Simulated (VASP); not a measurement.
# Si2Mo (I4/mmm) in VASP: a series of runs

Si2Mo is run at these levels: PBEsol; tasks: relaxation of shape and atoms at fixed volume, single point.

Program: VASP 6.6.1. These are calculated values, not measurements. Logs are shortened: lines on timing, memory, paths and dates and some standing lists are left out, and cuts for length are marked.

## 1. The cell of the first run

The structure is tetragonal, space group I4/mmm (No. 139). Conventional cell: a = 3.158 Å, b = 3.158 Å, c = 7.742 Å, α = 90.00°, β = 90.00°, γ = 90.00°. Si (site symmetry 4mm) has 9 Si at 2.55 to 3.16 Å and 5 Mo at 2.57 to 2.59 Å within 3.4 Å. Mo (site symmetry 4/mmm) has 10 Si at 2.57 to 2.59 Å and 4 Mo at 3.16 Å within 3.4 Å.

## 2. Relaxation of shape and atoms at fixed volume, PBEsol (12.87 Å³/atom)

Contents of INCAR:

```
SYSTEM = Si2Mo
ALGO = Normal
EDIFF = 1E-6
EDIFFG = -0.01
ENCUT = 600
GGA = PS
IBRION = 2
ISIF = 4
ISMEAR = 0
LASPH = .True.
LCHARG = .False.
LREAL = .False.
LWAVE = .False.
NELM = 100
NSW = 50
PREC = Accurate
SIGMA = 0.1
```

Contents of KPOINTS:

```
k-points
0
Gamma
  18 18 18
  0 0 0
```

Contents of POSCAR:

```
Si2Mo
1.0
   -1.5789225192      1.5789225192      3.8711873621
    1.5789225192     -1.5789225192      3.8711873621
    1.5789225192      1.5789225192     -3.8711873621
Si Mo
2 1
Direct
    0.3350596646      0.3350596646      0.0000000000
    0.6649403354      0.6649403354      0.0000000000
    0.0000000000      0.0000000000      0.0000000000
```

Potentials or basis: VASP PAW PBE potentials, release 64 (Si, Mo_sv).

Started as:

```sh
> cat potpaw_PBE.64/Si/POTCAR potpaw_PBE.64/Mo_sv/POTCAR > POTCAR
> mpirun -np 1 vasp_std > vasp.out
```

OUTCAR:

```text
SYSTEM = Si2Mo
   EDIFF = 1E-6
   EDIFFG = -0.01
   ENCUT = 600
   GGA = PS
   IBRION = 2
   ISIF = 4
   ISMEAR = 0
   LASPH = .True.
   LREAL = .False.
   NELM = 100
   NSW = 50
   PREC = Accurate

 ion  position               nearest neighbor table
   1  0.335  0.335  0.000-   2 2.55   3 2.57   3 2.57   3 2.57   3 2.57   2 2.59   2 2.59   2 2.59
                             2 2.59   3 2.59
   2  0.665  0.665  0.000-   1 2.55   3 2.57   3 2.57   3 2.57   3 2.57   1 2.59   1 2.59   1 2.59
                             1 2.59   3 2.59
   3  0.000  0.000  0.000-   2 2.57   1 2.57   2 2.57   1 2.57   2 2.57   1 2.57   1 2.57   2 2.57
                             1 2.59   2 2.59

  LATTYP: Found a body centered tetragonal cell.
 ALAT       =     3.1578450384
 C/A-ratio  =     2.4517905819

  Lattice vectors:

 A1 = (  -1.5789225192,   1.5789225192,   3.8711873621)
 A2 = (   1.5789225192,  -1.5789225192,   3.8711873621)
 A3 = (   1.5789225192,   1.5789225192,  -3.8711873621)

Analysis of symmetry for initial positions (statically):
=====================================================================
 Subroutine PRICEL returns:
 Original cell was already a primitive cell.

 Routine SETGRP: Setting up the symmetry group for a
 body centered tetragonal supercell.

 Subroutine GETGRP returns: Found 16 space group operations
 (whereof 16 operations were pure point group operations)
 out of a pool of 16 trial point group operations.

The static configuration has the point symmetry D_4h.

Analysis of symmetry for dynamics (positions and initial velocities):
=====================================================================
 Subroutine PRICEL returns:
 Original cell was already a primitive cell.

 Routine SETGRP: Setting up the symmetry group for a
 body centered tetragonal supercell.

 Subroutine GETGRP returns: Found 16 space group operations
 (whereof 16 operations were pure point group operations)
 out of a pool of 16 trial point group operations.

The dynamic configuration has the point symmetry D_4h.

 Subroutine INISYM returns: Found 16 space group operations
 (whereof 16 operations are pure point group operations),
 and found     1 'primitive' translations

----------------------------------------------------------------------------------------

                                     Primitive cell

  volume of cell :      38.6034

  direct lattice vectors                    reciprocal lattice vectors
    -1.578922519  1.578922519  3.871187362     0.000000000  0.316671650  0.129159339
     1.578922519 -1.578922519  3.871187362     0.316671650  0.000000000  0.129159339
     1.578922519  1.578922519 -3.871187362     0.316671650  0.316671650  0.000000000

  length of vectors
     4.469013788  4.469013788  4.469013788     0.341998639  0.341998639  0.447841343

  position of ions in fractional coordinates (direct lattice)
     0.335059665  0.335059665  0.000000000
     0.664940335  0.664940335  0.000000000
     0.000000000  0.000000000  0.000000000

  ion indices of the primitive-cell ions
   primitive index   ion index
                 1           1
                 2           2
                 3           3

----------------------------------------------------------------------------------------

 KPOINTS: k-points

Automatic generation of k-mesh.
 Grid dimensions read from file:
 generate k-points for:   18   18   18

 Generating k-lattice:

  Cartesian coordinates                     Fractional coordinates (reciprocal lattice)
     0.000000000  0.017592869  0.007175519     0.055555556  0.000000000 -0.000000000
     0.017592869  0.000000000  0.007175519     0.000000000  0.055555556 -0.000000000
     0.017592869  0.017592869  0.000000000     0.000000000  0.000000000  0.055555556

  Length of vectors
     0.018999924  0.018999924  0.024880075

  Shift w.r.t. Gamma in fractional coordinates (k-lattice)
     0.000000000  0.000000000  0.000000000

 Subroutine IBZKPT returns following result:
 ===========================================

 Found    480 irreducible k-points:

 Following reciprocal coordinates:
            Coordinates               Weight
  0.000000  0.000000  0.000000      1.000000
  0.055556 -0.000000  0.000000      8.000000
  0.111111 -0.000000  0.000000      8.000000
  0.166667 -0.000000  0.000000      8.000000
  0.222222 -0.000000  0.000000      8.000000
  0.277778  0.000000  0.000000      8.000000
[... 16 lines left out ...]
 -0.277778  0.055556 -0.000000     16.000000
 -0.222222  0.055556 -0.000000     16.000000
 [... further k-points ...]
   k-points           NKPTS =    480   k-points in BZ     NKDIM =    480   number of bands    NBANDS=     15
   number of dos      NEDOS =    301   number of ions     NIONS =      3
   total plane-waves  NPLWV =  46656
   dimension x,y,z NGX =    36 NGY =   36 NGZ =   36
   dimension x,y,z NGXF=    72 NGYF=   72 NGZF=   72
   ions per type =               2   1
   NGX,Y,Z   is equivalent  to a cutoff of  13.39, 13.39, 13.39 a.u.
   NGXF,Y,Z  is equivalent  to a cutoff of  26.78, 26.78, 26.78 a.u.
 SYSTEM =  Si2Mo
   PREC   = accura    normal or accurate (medium, high low for compatibility)
   ISTART =      0    job   : 0-new  1-cont  2-samecut
   ICHARG =      2    charge: 1-file 2-atom 10-const
   ISPIN  =      1    spin polarized calculation?
   LNONCOLLINEAR =      F non collinear calculations
   LSORBIT =      F    spin-orbit coupling
   LASPH  =      T    aspherical Exc in radial PAW
   ENCUT  =  600.0 eV  44.10 Ry    6.64 a.u.   8.93  8.93  8.93*2*pi/ulx,y,z
   NELM   =    100;   NELMIN=  2; NELMDL= -5     # of ELM steps
   EDIFF  = 0.1E-05   stopping-criterion for ELM
   LREAL  =      F    real-space projection
   EDIFFG = -.1E-01   stopping-criterion for IOM
   NSW    =     50    number of steps for IOM
   IBRION =      2    ionic relax: 0-MD 1-quasi-New 2-CG
   NFREE  =      1    steps in history (QN), initial steepest desc. (CG)
   ISIF   =      4    stress and relaxation
   ISYM   =      2    0-nonsym 1-usesym 2-fastsym
   POTIM  = 0.5000    time-step for ionic-motion
   TEBEG  =    0.0;   TEEND  =   0.0 temperature during run
   PSTRESS=    0.0 pullay stress
   NELECT =      22.0000    total number of electrons
   NUPDOWN=      -1.0000    fix difference up-down
   EMIN   =  10.00;   EMAX   =-10.00  energy-range for DOS
   EFERMI =   0.00;   METHOD = LEGACY
   ISMEAR =     0;   SIGMA  =   0.10  broadening in eV -4-tet -1-fermi 0-gaus
   EFERMI_NEDOS =   21; number of points for ismear=-14 and -15
   IALGO  =     38    algorithm
   IMIX   =      4    mixing-type and parameters
     AMIX     =   0.40;   BMIX     =  1.00
     AMIX_MAG =   1.60;   BMIX_MAG =  1.00
  volume/ion in A,a.u.               =      12.87        86.84
  Fermi-wavevector in a.u.,A,eV,Ry     =   1.357294  2.564913 25.065275  1.842246
  Thomas-Fermi vector in A             =   2.484224
   LORBIT       =      0    0 simple, 1 ext, 2 COOP (PROOUT), +10 PAW based schemes
   GGA     = PS    functional components
   LHFCALC =     F    Hartree Fock is set to
   AEXX    =    0.0000 exact exchange contribution
   IVDW    =     0    specifies the selected vdW correction
   LEPSILON=     F    determine dielectric tensor
   LRPA    =     F    only Hartree local field effects (RPA)
 conjugate gradient relaxation of ions
 non-spin polarized calculation
 Gauss-broadening in eV      SIGMA  =   0.10
  energy-cutoff  :      600.00
  volume of cell :       38.60
 maximum number of plane-waves:      1306
   NGX = 17   NGY = 17   NGZ = 17

--------------------------------------- Ionic step        1  -------------------------------------------

 number of electron      22.0000000 magnetization

 Free energy of the ion-electron system (eV)
  ---------------------------------------------------
  ext. energy  EPLUGINS =         0.00000000
  ---------------------------------------------------
  free energy    TOTEN  =       -25.05050170 eV

  energy without entropy =      -25.04930469  energy(sigma->0) =      -25.04990320

------------------------ aborting loop because EDIFF is reached ----------------------------------------

  FORCE on cell =-STRESS in cart. coord.  units (eV):
  Direction    XX          YY          ZZ          XY          YZ          ZX
  --------------------------------------------------------------------------------------
  -------------------------------------------------------------------------------------
  Total        1.7647390      1.7647390      1.9819800      0.0000000     -0.0000000      0.0000000
  in kB       73.2428502     73.2428502     82.2591156      0.0000000     -0.0000000      0.0000000
  external PRESSURE =      76.2482720 kB  Pullay stress =       0.0000000 kB
[... 96 lines left out ...]
  energy  without entropy=      -25.0497270941  energy(sigma->0) =      -25.05032003

--------------------------------------- Ionic step        4  -------------------------------------------

 number of electron      22.0000000 magnetization

 Free energy of the ion-electron system (eV)
  ---------------------------------------------------
  ext. energy  EPLUGINS =         0.00000000
  ---------------------------------------------------
  free energy    TOTEN  =       -25.05093571 eV

  energy without entropy =      -25.04975679  energy(sigma->0) =      -25.05034625

 E-fermi :  12.8094     XC(G=0): -12.7082

 val. band max:       12.8065680118   @ k =  -0.4444  -0.4444   0.2778
 cond. band min:      12.8253827776   @ k =  -0.3333  -0.3333   0.2778
 fundamental gap:      0.0188147658
 Fermi energy:        12.8093864504

 k-point     1 :       0.0000    0.0000    0.0000
  band No.  band energies     occupation
      1     -47.7625      2.00000
      2     -21.9808      2.00000
      3     -21.8717      2.00000
      4     -21.8717      2.00000
      5      -0.9419      2.00000
      6       6.1503      2.00000
      7       9.4328      2.00000
      8       9.5236      2.00000
      9      10.0761      2.00000
     10      10.0761      2.00000
     11      13.2221      0.00000
     12      15.8083      0.00000
     13      16.2301      0.00000
     14      16.4984      0.00000
     15      16.4984      0.00000
[... 397 lines left out ...]
 k-point    24 :      -0.2222    0.0556   -0.0000
  band No.  band energies     occupation
      1     -47.7524      2.00000
      2     -21.9986      2.00000
      3     -21.9688      2.00000
      4     -21.8688      2.00000
      5      -0.0415      2.00000
      6       6.2884      2.00000
      7       7.5723      2.00000
      8       9.4211      2.00000
      9      10.0851      2.00000
     10      10.9269      2.00000
     11      11.4592      2.00000
     12      14.7919      0.00000
     13      15.2268      0.00000
     14      17.0261      0.00000
     15      17.3486      0.00000

 [... further k-points ...]

------------------------ aborting loop because EDIFF is reached ----------------------------------------

  FORCE on cell =-STRESS in cart. coord.  units (eV):
  Direction    XX          YY          ZZ          XY          YZ          ZX
  --------------------------------------------------------------------------------------
  -------------------------------------------------------------------------------------
  Total        1.8059078      1.8059078      1.8158622      0.0000000      0.0000000      0.0000000
  in kB       74.9514997     74.9514997     75.3646424      0.0000000      0.0000000      0.0000000
  external PRESSURE =      75.0892139 kB  Pullay stress =       0.0000000 kB
[... 18 lines left out ...]
  FREE ENERGIE OF THE ION-ELECTRON SYSTEM (eV)
  ---------------------------------------------------
  free  energy   TOTEN  =       -25.0509357126 eV

  energy  without entropy=      -25.0497567895  energy(sigma->0) =      -25.05034625

 reached required accuracy - stopping structural energy minimisation
```

Run time: 13 min. Hardware: 1 thread of Intel Xeon Platinum 8488C (Sapphire Rapids), shared host; peak memory 0.48 GiB.

Results:

```
Free energy                  : -25.0509 eV
Energy gained by relaxing    : 0.1 meV/atom
Ionic steps                  : 4
Pressure after relaxing      : 7.5 GPa
Largest force after relaxing : 0.004 eV/Å
Band gap on the k mesh       : zero (bands 11 and 12 overlap by 0.98 eV)
```

Forces on the atoms (eV/Å):
```
Si   0.000  0.000  0.004
Si   0.000  0.000 -0.004
Mo   0.000  0.000  0.000
```

The path:
```csv
step,energy change (eV),largest force (eV/Å),pressure (GPa),volume (Å³)
1,0.0000,0.0797,7.62,38.60
2,-0.0004,0.0052,7.48,38.60
3,-0.0004,0.0166,7.52,38.60
4,-0.0004,0.0039,7.51,38.60
```

Final structure:
```yaml
crystal:
  lattice:
    - [-1.57792, 1.57792, 3.87611]
    - [1.57792, -1.57792, 3.87611]
    - [1.57792, 1.57792, -3.87611]
  atoms:
    - { symbol: Si, position: [0.33457, 0.33457, 0.00000] }
    - { symbol: Si, position: [0.66543, 0.66543, 0.00000] }
    - { symbol: Mo, position: [0.00000, 0.00000, 0.00000] }
```

Levels at points of the mesh, in eV from the Fermi level:
```csv
k point,band 8,band 9,band 10,band 11,band 12,band 13,band 14,band 15
"(0.00, 0.00, 0.00)",-3.29,-2.73,-2.73,0.41,3.00,3.42,3.69,3.69
"(0.50, 0.00, 0.00)",-4.61,-2.75,-2.68,-0.56,2.40,3.18,4.30,4.38
"(0.50, 0.50, 0.00)",-5.18,-4.61,-3.25,-1.19,2.46,2.91,3.27,3.44
"(0.50, 0.50, 0.50)",-2.35,-0.62,-0.62,-0.46,-0.46,0.56,4.85,5.63
```

Caveat: the PAW data sets were made with another functional, which shifts forces and pressure a little.

## 3. Single point, PBEsol

This run uses another cell than the first one, of 13.27 Å³/atom.

Contents of INCAR:

```
SYSTEM = Si2Mo
PREC = Accurate
ENCUT = 520
EDIFF = 1E-7
ISMEAR = 0
SIGMA = 0.1
LREAL = .FALSE.
LASPH = .TRUE.
NELM = 60
ALGO = Normal
ISIF = 2
LWAVE = .FALSE.
LCHARG = .FALSE.
GGA = PS
NBANDS = 18
ISYM = 0
```

Contents of KPOINTS:

```
Automatic mesh
0
G
  12 8 12
  0 0 0
```

Contents of POSCAR:

```
Si2Mo
1.0
    3.1900701710      0.0000000000      0.0000000000
   -1.5950350855      4.2234640854      0.0000000000
    0.0000000000      1.2047631387      2.9538269203
Si Mo
2 1
Direct
    0.6649403352      0.3298806704      0.3350596648
    0.3350596648      0.6701193296      0.6649403352
    0.0000000000      0.0000000000      0.0000000000
```

Potentials or basis: VASP PAW PBE potentials, release 64 (Si, Mo_sv).

Started as:

```sh
> cat potpaw_PBE.64/Si/POTCAR potpaw_PBE.64/Mo_sv/POTCAR > POTCAR
> mpirun -np 1 vasp_std > vasp.out
```

Run time: 10 min. Hardware: 1 thread of AMD EPYC 7R43 (Zen 3), shared host; peak memory 0.43 GiB.

Results (log left out):

| Item | Value |
| --- | --- |
| Free energy | -25.0797 eV |
| Pressure | 0.4 GPa |
| Largest force | 0.010 eV/Å |
| Band gap on the k mesh | zero (bands 11 and 12 overlap by 0.96 eV) |

Forces in eV/Å, atoms in the order of the input:
```
Si  -0.001  0.010 -0.002
Si   0.001 -0.010  0.002
Mo   0.000  0.000  0.000
```

Levels at points of the mesh, in eV from the Fermi level:
| k point | band 8 | band 9 | band 10 | band 11 | band 12 | band 13 | band 14 | band 15 |
| --- | --- | --- | --- | --- | --- | --- | --- | --- |
| (0.00, 0.00, 0.00) | -3.13 | -2.63 | -2.63 | 0.39 | 3.14 | 3.25 | 3.57 | 3.57 |
| (0.50, 0.00, 0.00) | -4.51 | -2.61 | -2.60 | -0.51 | 2.30 | 3.15 | 4.16 | 4.23 |
| (0.00, 0.50, 0.00) | -2.23 | -0.58 | -0.58 | -0.45 | -0.45 | 0.53 | 4.78 | 5.27 |
| (0.50, 0.50, 0.00) | -4.51 | -2.61 | -2.60 | -0.51 | 2.30 | 3.15 | 4.16 | 4.23 |
| (0.00, 0.00, 0.50) | -4.51 | -2.61 | -2.60 | -0.51 | 2.30 | 3.15 | 4.16 | 4.23 |
| (0.50, 0.00, 0.50) | -5.16 | -4.47 | -3.10 | -1.21 | 2.35 | 2.78 | 3.20 | 3.38 |
| (0.00, 0.50, 0.50) | -4.51 | -2.61 | -2.60 | -0.51 | 2.30 | 3.15 | 4.16 | 4.23 |
| (0.50, 0.50, 0.50) | -5.16 | -4.47 | -3.10 | -1.21 | 2.35 | 2.78 | 3.20 | 3.39 |

Caveat: the PAW data sets were made with another functional, which shifts forces and pressure a little.

## 4. Single point, PBEsol

This run uses another cell than the first one, of 13.27 Å³/atom.

Contents of INCAR:

```
SYSTEM = Si2Mo
PREC = Accurate
ENCUT = 520
EDIFF = 1E-6
ISMEAR = 0
SIGMA = 0.15
LREAL = .False.
LASPH = .True.
NELM = 60
ALGO = Normal
ISIF = 2
LWAVE = .False.
LCHARG = .False.
GGA = PS
NBANDS = 18
```

Contents of KPOINTS:

```
Automatic mesh
0
Gamma
  20 20 20
  0 0 0
```

Contents of POSCAR:

```
Si2Mo
1.0
   -1.5950350805      1.5950350805      3.9106920000
    1.5950350805     -1.5950350805      3.9106920000
    1.5950350805      1.5950350805     -3.9106920000
Si Mo
2 1
Direct
    0.3350596655      0.3350596655      0.0000000000
    0.6649403345      0.6649403345      0.0000000000
    0.0000000000      0.0000000000      0.0000000000
```

Started as:

```sh
> cat potpaw_PBE.64/Si/POTCAR potpaw_PBE.64/Mo_sv/POTCAR > POTCAR
> mpirun -np 1 vasp_std > vasp.out
```

It took 8.6 min on 1 thread of Intel Xeon Platinum 8259CL at 2.50GHz (Skylake/Cascade Lake), shared host; peak memory 0.55 GiB.

Results (log left out):

```yaml
Free_energy: -25.0807 eV
Pressure: 0.4 GPa
Band_gap_on_the_k_mesh: zero (bands 11 and 12 overlap by 0.95 eV)
```

Levels at points of the mesh, in eV from the Fermi level:
| k point | band 8 | band 9 | band 10 | band 11 | band 12 | band 13 | band 14 | band 15 |
| --- | --- | --- | --- | --- | --- | --- | --- | --- |
| (0.00, 0.00, 0.00) | -3.13 | -2.63 | -2.63 | 0.39 | 3.14 | 3.24 | 3.57 | 3.57 |
| (0.50, 0.00, 0.00) | -4.51 | -2.62 | -2.60 | -0.51 | 2.30 | 3.14 | 4.16 | 4.23 |
| (0.50, 0.50, 0.00) | -5.16 | -4.47 | -3.10 | -1.21 | 2.35 | 2.78 | 3.19 | 3.38 |
| (0.50, 0.50, 0.50) | -2.23 | -0.58 | -0.58 | -0.45 | -0.45 | 0.53 | 4.78 | 5.26 |

Caveat: the PAW data sets were made with another functional, which shifts forces and pressure a little.

## 5. Overview

```csv
task,cell,k mesh,cutoff (eV),smearing,gap on the mesh (eV),pressure (GPa)
relaxation of shape and atoms at fixed volume,"relaxed from a = 4.469 Å, angles 138.6, 138.6, 60.0°, 3 atoms, atomic positions A",18 × 18 × 18,600,gaussian 0.1 eV,none,7.5
single point,"a = 3.190, b = 4.515 Å, angles 69.3, 90.0, 110.7°, 3 atoms, atomic positions B",12 × 8 × 12,520,gaussian 0.1 eV,none,0.4
single point,"a = 4.515 Å, angles 138.6, 138.6, 60.0°, 3 atoms, atomic positions A",20 × 20 × 20,520,gaussian 0.15 eV,none,0.4
```

Alike in all rows: level PBEsol; potentials or basis VASP PAW PBE potentials, release 64 (Si, Mo_sv); no spin polarisation.

Caveats: the PAW data sets were made with another functional, which shifts forces and pressure a little.

Total energies depend on the potentials used, so only differences within one code and one set of settings carry meaning.
